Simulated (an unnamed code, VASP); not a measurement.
**Ba3TaGa3Si2SO13 in VASP and in the unnamed code**

The input INCAR:

```
SYSTEM = Ba3TaGa3Si2SO13
  PREC = Accurate
  ENCUT = 520
  EDIFF = 1E-6
  ISMEAR = -1
  SIGMA = 0.02
  LREAL = Auto
  LASPH = .TRUE.
  NELM = 80
  ALGO = Normal
  ISIF = 2
  LWAVE = .FALSE.
  LCHARG = .FALSE.
  GGA = PE
  IBRION = 2
  NSW = 80
  EDIFFG = -0.02
  KPAR = 4
```

The input KPOINTS:

```
Automatic mesh
0
G
  3 3 4
  0 0 0
```

File POSCAR:

```
Ba3TaGa3Si2SO13
1.0
    8.5150000000      0.0000000000      0.0000000000
   -4.2575000000      7.3742063132      0.0000000000
    0.0000000000      0.0000000000      5.1920000000
Ba Ta Ga Si S O
3 1 3 2 1 13
Direct
    0.4320092207      0.0000000000      0.0000000000
    0.0000000000      0.4320092207      0.0000000000
    0.5679907793      0.5679907793      0.0000000000
    0.0000000000      0.0000000000      0.0000000000
    0.7456293529      0.0000000000      0.5000000000
    0.0000000000      0.7456293529      0.5000000000
    0.2543706471      0.2543706471      0.5000000000
    0.3333333333      0.6666666667      0.4778909481
    0.6666666667      0.3333333333      0.5221090519
    0.3333333333      0.6666666667      0.7866819213
    0.6666666667      0.3333333333      0.2133180787
    0.4735686029      0.2979654636      0.6516383113
    0.7020345364      0.1756031393      0.6516383113
    0.8243968607      0.5264313971      0.6516383113
    0.2979654636      0.4735686029      0.3483616887
    0.1756031393      0.7020345364      0.3483616887
    0.5264313971      0.8243968607      0.3483616887
    0.2186306324      0.1037481923      0.2260510393
    0.8962518077      0.1148824401      0.2260510393
    0.8851175599      0.7813693676      0.2260510393
    0.1037481923      0.2186306324      0.7739489607
    0.1148824401      0.8962518077      0.7739489607
    0.7813693676      0.8851175599      0.7739489607
```

Input for the unnamed code:

```yaml
crystal:
  lattice:
    - [8.515, 0.0, 0.0]
    - [-4.2575, 7.3742063132, 0.0]
    - [0.0, 0.0, 5.192]
  atoms:
    - { symbol: Ba, position: [0.4320092207, 0.0, 0.0] }
    - { symbol: Ba, position: [0.0, 0.4320092207, 0.0] }
    - { symbol: Ba, position: [0.5679907793, 0.5679907793, 0.0] }
    - { symbol: Ta, position: [0.0, 0.0, 0.0] }
    - { symbol: Ga, position: [0.7456293529, 0.0, 0.5] }
    - { symbol: Ga, position: [0.0, 0.7456293529, 0.5] }
    - { symbol: Ga, position: [0.2543706471, 0.2543706471, 0.5] }
    - { symbol: Si, position: [0.3333333333, 0.6666666667, 0.4778909481] }
    - { symbol: Si, position: [0.6666666667, 0.3333333333, 0.5221090519] }
    - { symbol: S, position: [0.3333333333, 0.6666666667, 0.7866819213] }
    - { symbol: O, position: [0.6666666667, 0.3333333333, 0.2133180787] }
    - { symbol: O, position: [0.4735686029, 0.2979654636, 0.6516383113] }
    - { symbol: O, position: [0.7020345364, 0.1756031393, 0.6516383113] }
    - { symbol: O, position: [0.8243968607, 0.5264313971, 0.6516383113] }
    - { symbol: O, position: [0.2979654636, 0.4735686029, 0.3483616887] }
    - { symbol: O, position: [0.1756031393, 0.7020345364, 0.3483616887] }
    - { symbol: O, position: [0.5264313971, 0.8243968607, 0.3483616887] }
    - { symbol: O, position: [0.2186306324, 0.1037481923, 0.2260510393] }
    - { symbol: O, position: [0.8962518077, 0.1148824401, 0.2260510393] }
    - { symbol: O, position: [0.8851175599, 0.7813693676, 0.2260510393] }
    - { symbol: O, position: [0.1037481923, 0.2186306324, 0.7739489607] }
    - { symbol: O, position: [0.1148824401, 0.8962518077, 0.7739489607] }
    - { symbol: O, position: [0.7813693676, 0.8851175599, 0.7739489607] }
kpoints:
  mp_grid: { grid: [3, 3, 4] }
scf:
  occupations: { method: fermi_dirac, width: 0.02 }
hamiltonian:
  xc: pbe
  pseudopotentials: { kind: paw }
output:
  forces: true
  stress: true
  populations: true
  efg:
    quadrupole_moments_barn: { Ba: 0.236, Ta: 3.17, Ga: 0.107, S: -0.0694, O: -0.02558 }
    contact_densities: true
  write_density: true
  write_potential: true
  elf: true
  volumetric_format: npy
relax:
  f_tol: 0.02
  max_steps: 60
```

Alike in both runs: task relaxation of the atoms; functional PBE; k mesh 3 × 3 × 4; occupations fermi-dirac, width 0.02 eV; no spin polarisation.

|  | VASP | unnamed code |
| --- | --- | --- |
| version | VASP 6.6.1 | unnamed code |
| potentials or method | VASP PAW PBE potentials, release 64 (Ba_sv, Ta_pv, Ga_d, Si, S, O) | plane-wave PAW, scalar-relativistic |
| plane-wave cutoff (eV) | 520 | 420 |
| valence electrons in the cell | 172 | 174 |

|  | VASP | unnamed code | unnamed code less VASP |
| --- | --- | --- | --- |
| gap on the k mesh at the Fermi level, each at its own relaxed structure (eV) | 3.06 | 3.05 | -0.011 |

VASP's potentials hold 172 valence electrons a cell and the unnamed code's 174, so a difference there can come from the potentials and not from the codes. The unnamed code's warnings: stress scf threshold loose.

Neither program's run includes spin-orbit coupling.

Time and hardware:

- unnamed code: 6.1 min of wall time on 2 threads of an Intel Xeon at 2.5 GHz (Skylake/Cascade Lake), started by `dft run input.yaml --threads 2 --pin off --max-ram 5120MiB --backend cpu --events-out ev --progress --plain --runs-dir out`.

Each time is that of a single run on a host shared with other jobs, which can slow it. The unnamed code's time covers its whole relaxation, of 10 steps. The unnamed code was a development build. These times show the scale of the cost.
